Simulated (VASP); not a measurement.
Set up this calculation in VASP 6.6.1, as the native input.

```
Task                   : single point
Functional             : PBE
Potentials or basis    : VASP PAW PBE potentials, release 64 (B, Pd)
Cutoff                 : 500 eV
k mesh                 : 6 × 6 × 6
Occupations            : gaussian, width 0.1 eV
Spin                   : no spin polarisation
Dipole correction      : no
Further INCAR settings : ALGO = Normal; EDIFF = 1e-06; NBANDS = 19
```

The structure of B4Pd lies in POSCAR:

```
B4Pd
1.0
   -2.3899760700      2.3899760700      2.3899760700
    2.3899760700     -2.3899760700      2.3899760700
    2.3899760700      2.3899760700     -2.3899760700
B Pd
4 1
Direct
    0.4819964300      0.4819964300      0.4819964300
    0.0000000000      0.0000000000      0.5180035700
    0.0000000000      0.5180035700      0.0000000000
    0.5180035700      0.0000000000      0.0000000000
    0.0000000000      0.0000000000      0.0000000000
```

The cell was generated, and may not be a known phase.

One way to write it, as run:

INCAR

```
PREC = Accurate
ENCUT = 500
EDIFF = 1E-6
ISMEAR = 0
SIGMA = 0.1
LREAL = False
LASPH = True
NELM = 120
ALGO = Normal
ISIF = 2
LWAVE = False
LCHARG = False
GGA = PE
NBANDS = 19
GGA_COMPAT = False
```

KPOINTS

```
regular mesh
0
Gamma
  6 6 6
```

Potentials or basis: VASP PAW PBE potentials, release 64 (B, Pd).

Launch:

```bash
$ cat potpaw_PBE.64/B/POTCAR potpaw_PBE.64/Pd/POTCAR > POTCAR
$ mpirun -np 1 vasp_std > vasp.out
```

Results of the run:

The pressure is -3.2 GPa, the largest force is 1.581 eV/Å and the band gap on the k mesh is zero (bands 11 and 12 overlap by 3.59 eV).

Caveat: the cell stands under tension; forces of over 1 eV/Å act on the atoms, so gaps and moduli don't describe the material at rest.

Run time: 21 s on 1 thread of Intel Xeon 8481C (shared host), peak memory 0.17 GiB.
